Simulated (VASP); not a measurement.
Crystal: Al4GaRu2.

```xyz
7
Lattice="3.5409 -3.7833 0.0000 3.5409 3.7833 0.0000 0.0000 0.0000 4.8979" Properties=species:S:1:pos:R:3 pbc="T T T"
Al    1.7705    1.8917    2.4490
Al    1.7705   -1.8917    2.4490
Al    1.7705    1.8917    0.0000
Al    1.7705   -1.8917    0.0000
Ga    3.5409    0.0000    0.0000
Ru    5.7264    0.0000    0.0000
Ru    1.3555    0.0000    0.0000
```

The cell was generated, and may not be a known phase.

| Item | Value |
| --- | --- |
| Program | VASP 6.6.1 |
| Task | relaxation of cell and atoms |
| Functional | PBE |
| Potentials or basis | VASP PAW PBE potentials, release 64 (Al, Ga_d, Ru_pv) |
| Cutoff | 500 eV |
| k mesh | 3 × 3 × 3 |
| Occupations | gaussian, width 0.2 eV |
| Spin | no spin polarisation |

At the start: pressure 34.7 GPa; volume 18.75 Å³/atom.

Task: How do energy, volume and symmetry change on relaxing?

Result: Over 9 steps the energy falls by 875.5 meV/atom and the volume is 23.34 Å³/atom (+24.5 %); space group Cmmm (No. 65, to 0.1 Å) before and after.

Step by step:
```tsv
step	energy change (eV)	largest force (eV/Å)	pressure (GPa)	volume (Å³)
1	0.0000	6.7578	34.65	131.23
2	-2.3472	0.3274	-8.84	217.13
3	-5.8249	0.8993	-2.57	167.70
4	-5.8503	1.0137	-1.81	165.80
5	-5.8571	1.1256	-1.07	164.11
6	-6.1012	0.5913	0.24	161.61
7	-6.1198	0.1359	0.91	160.76
8	-6.1199	0.1794	0.85	160.83
9	-6.1285	0.0559	-0.04	163.36
```

Final structure:
```
Al Ga Ru
1.0
     3.59640   -4.50143    0.00000
     3.59640    4.50143    0.00000
     0.00000    0.00000    5.04546
Al Ga Ru
4 1 2
Direct
  0.00000 0.50000 0.50000
  0.50000 0.00000 0.50000
  0.00000 0.50000 0.00000
  0.50000 0.00000 0.00000
  0.50000 0.50000 0.00000
  0.84103 0.84103 0.00000
  0.15897 0.15897 0.00000
```

Caveat: the k points lie up to 0.42 Å⁻¹ apart in the final cell, too coarse for converged energies and pressures of a metal; the volume moved by over 15 % at a fixed basis, so the end points are rough; the relaxation stopped at a loose force limit of 0.08 eV/Å, so its end isn't a converged minimum.

The PBE cell relaxation behind this (7 atoms in its input) needed 8.3 min (wall time) on one MPI rank of Intel Xeon 8481C. Launch command: `mpirun -np 1 vasp_std > vasp.out`. The host was shared with other jobs, which can slow a run.
